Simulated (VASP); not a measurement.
Write the native input for VASP 6.6.1 that does the following.

| Property | Result |
| --- | --- |
| Task | single point |
| Functional | PBE |
| Potentials or basis | VASP PAW PBE potentials, release 64 (Al, Te) |
| Cutoff | 500 eV |
| k mesh | 6 × 6 × 4 |
| Occupations | gaussian, width 0.1 eV |
| Spin | no spin polarisation |
| Dipole correction | no |
| Further INCAR settings | ALGO = Normal; EDIFF = 1e-06; NBANDS = 18 |

The structure of Al3Te2 lies in POSCAR:

```
Al3Te2
1.0
    5.0635825789      0.0000000000      0.0000000000
   -2.5317912895      4.3851911475      0.0000000000
    0.0000000000      0.0000000000      5.9178622226
Al Te
3 2
Direct
    0.0000000000      0.0000000000      0.0000000000
    0.3333333333      0.6666666667      0.7684703054
    0.6666666667      0.3333333333      0.2315296946
    0.3333333333      0.6666666667      0.2534515768
    0.6666666667      0.3333333333      0.7465484232
```

These files were run (other wordings do the same):

INCAR

```
SYSTEM = Al3Te2
PREC = Accurate
ENCUT = 500
EDIFF = 1E-6
ISMEAR = 0
SIGMA = 0.1
LREAL = .FALSE.
LASPH = .TRUE.
NELM = 120
ALGO = Normal
ISIF = 2
LWAVE = .FALSE.
LCHARG = .FALSE.
GGA = PE
NBANDS = 18
GGA_COMPAT = .FALSE.
```

KPOINTS

```
regular mesh
0
G
  6 6 4
  0 0 0
```

Potentials or basis: VASP PAW PBE potentials, release 64 (Al, Te).

Run with:

```console
$ cat potpaw_PBE.64/Al/POTCAR potpaw_PBE.64/Te/POTCAR > POTCAR
$ mpirun -np 1 vasp_std > vasp.out
```

Results of the run:

```yaml
Pressure: -0.2 GPa
Largest_force: 0.013 eV/Å
Band_gap_on_the_k_mesh: zero (an odd number of electrons rules out a gap without spin polarisation)
```

Caveat: spin-orbit coupling is left out, which moves the levels of the heavy elements.

Wall time 46 s on 1 thread of Intel Xeon 8481C, on a shared host, peak memory 0.27 GiB.
